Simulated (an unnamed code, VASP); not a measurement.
# HfO2: VASP beside the unnamed code

```
Hf O
1.0
     0.00000    2.55750    2.55750
     2.55750    0.00000    2.55750
     2.55750    2.55750    0.00000
Hf O
1 2
Direct
  0.00000 0.00000 0.00000
  0.16202 0.25000 0.25000
  0.75000 0.75000 0.75000
```

Alike in both runs: task single point; functional r2SCAN; k mesh 8 × 8 × 8; occupations gaussian, width 0.05 eV; no spin polarisation.

|  | VASP | unnamed code |
| --- | --- | --- |
| version | VASP 6.6.1 | unnamed code |
| potentials or method | VASP PAW PBE potentials, release 64 (Hf_pv, O) | scalar-relativistic, plane waves, PAW |
| plane-wave cutoff (eV) | 520 | 500 |
| valence electrons in the cell | 22 | 38 |

The unnamed code gave:

* gap on the k mesh at the Fermi level (eV): 4.30
* least direct gap on the mesh (eV): 4.30
* pressure (GPa): -0.3
* traceless stress, the component that is largest in VASP (GPa): 7.65
* rms of the force components (eV/Å): 1.674

Which values does VASP return?

gap on the k mesh at the Fermi level (eV): 4.30; least direct gap on the mesh (eV): 4.30; pressure (GPa): -3.8; traceless stress, the component that is largest in VASP (GPa): 7.02; rms of the force components (eV/Å): 1.647.

VASP's potentials were made for PBE, not for r2SCAN. Atom by atom the forces differ by 0.029 eV/Å (rms over components). VASP's potentials hold 22 valence electrons a cell and the unnamed code's 38, so a difference there can come from the potentials and not from the codes.

Neither program's run includes spin-orbit coupling.

Run times:

|  | VASP | unnamed code |
| --- | --- | --- |
| wall time | not given | 57 s |
| run on | 1 core | 1 thread |
| processor | Intel Xeon Platinum 8488C (Sapphire Rapids) | Intel Xeon at 2.5 GHz (Skylake/Cascade Lake) |
| launch command | `mpirun -np 1 vasp_std > vasp.out` | `dft run input.yaml --threads 1 --pin off --max-ram 2560MiB --backend cpu --events-out ev --progress --plain --runs-dir out` |

Each time is that of a single run on a shared host, so it is rough. A time includes anything else that the run computed. The unnamed code was a development build.
